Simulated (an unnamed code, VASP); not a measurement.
# Cu3Sn2 in VASP and in the unnamed code

```
Cu Sn
1.0
     3.71385    0.00000    0.00000
    -1.85693    3.21629    0.00000
     0.00000    0.00000   16.47297
Cu Sn
6 4
Direct
  0.33333 0.66667 0.96142
  0.33333 0.66667 0.11417
  0.33333 0.66667 0.30906
  0.66667 0.33333 0.03858
  0.66667 0.33333 0.69094
  0.66667 0.33333 0.88583
  0.33333 0.66667 0.58599
  0.33333 0.66667 0.79025
  0.66667 0.33333 0.20975
  0.66667 0.33333 0.41401
```

Alike in both runs: functional PBE; k mesh 12 × 12 × 2; occupations gaussian, width 0.1 eV; no spin polarisation.

The unnamed code relaxed the structure, and its values are those at the end. VASP's run is a single point on that final structure, the one shown.

|  | VASP | unnamed code |
| --- | --- | --- |
| version | VASP 6.6.1 | unnamed code |
| potentials or method | VASP PAW PBE potentials, release 64 (Cu, Sn_d) | scalar-relativistic, plane waves, PAW |
| plane-wave cutoff (eV) | 600 | 420 |
| valence electrons in the cell | 122 | 170 |

```csv
,VASP,unnamed code,unnamed code less VASP
gap on the k mesh at the Fermi level (eV),none,none,-
pressure (GPa),0.2,0.0,-0.19
rms of the force components (eV/Å),0.007,0.001,-0.0059
```

A gap of «none» marks a metal or a gap that the smearing closes. VASP's potentials hold 122 valence electrons a cell and the unnamed code's 170, so a difference there can come from the potentials and not from the codes.

Cost of the runs:

|  | VASP | unnamed code |
| --- | --- | --- |
| wall time | not given | 9.0 min |
| run on | 1 core | 1 thread |
| processor | virtual AMD Turin | Intel Xeon 6975P-C (Granite Rapids) |
| launch command | `mpirun -np 1 vasp_std > vasp.out` | `dft run input.yaml --threads 1 --pin off --max-ram 2560MiB --backend cpu --events-out ev --progress --plain --runs-dir out` |

Each time is that of a single run on a host shared with other jobs, which can slow it. The unnamed code's time covers its whole relaxation, of 18 steps. The unnamed code was a development build.
